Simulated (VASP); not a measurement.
Runs of VASP 6.6.1 on AcS2. The structure is that of space group Fm-3m (No. 225), or close to it. The cells are those of the table. 

| level | potentials or basis | cell | gap on the mesh (eV) | pressure (GPa) |
| --- | --- | --- | --- | --- |
| PBE | VASP PAW PBE potentials, release 64 (Ac, S) | a = 4.919 Å, angles 60.0°, 3 atoms | none | 2.3 |
| PBEsol | VASP PAW PBE potentials, release 64 (Ac, S) | a = 4.987 Å, angles 60.0°, 3 atoms | none | -2.6 |
| PBE | VASP PAW PBE potentials, release 64 (Ac, S) | a = 4.893 Å, angles 60.0°, 3 atoms | none | 3.3 |
| LDA | VASP PAW LDA potentials, release 64 (Ac, S) | a = 4.987 Å, angles 60.0°, 3 atoms | none | -4.0 |
| PBE | VASP PAW PBE potentials, release 64 (Ac, S) | a = 4.987 Å, angles 60.0°, 3 atoms | none | -0.1 |
| PBE | VASP PAW PBE potentials, release 64 (Ac, S) | a = 5.052 Å, angles 60.0°, 3 atoms | none | -2.0 |
| PBE | VASP PAW PBE potentials, release 64 (Ac, S) | a = 5.100 Å, angles 60.0°, 3 atoms | none | (b) |
| PBE | VASP PAW PBE potentials, release 64 (Ac, S) | a = 4.995 Å, angles 60.0°, 3 atoms | none | (a) |

Alike in all rows: task single point; no spin polarisation; k mesh 8 × 8 × 8; cutoff (eV) 500; smearing gaussian 0.05 eV.

Question: Estimate the missing entries.

Answer: (a) -0.3; (b) -3.2.

Caveats: spin-orbit coupling is left out, which moves the levels of the heavy elements; an odd number of electrons without spin polarisation forces a metal; a magnetic or distorted state may lie lower; the cell stands under tension (at least some runs); the PAW data sets were made with another functional, which shifts forces and pressure a little (at least some runs); the cell stands under pressure (at least some runs).

A k mesh can miss the band edges, and the runs leave out spin-orbit coupling on Ac.

A gap of «none» marks levels without a gap at the run's occupations.

Wall time of the runs with 3 atoms in the input: LDA single point, 81 s; PBEsol single point, 83 s; PBE single point (6 runs), 87 s to 1.9 min each. They ran on one MPI rank of Intel Xeon 8259CL. Launch command: `mpirun -np 1 vasp_std > vasp.out`. Each time covers all that its run computed. The hosts were shared with other jobs, which can slow a run.
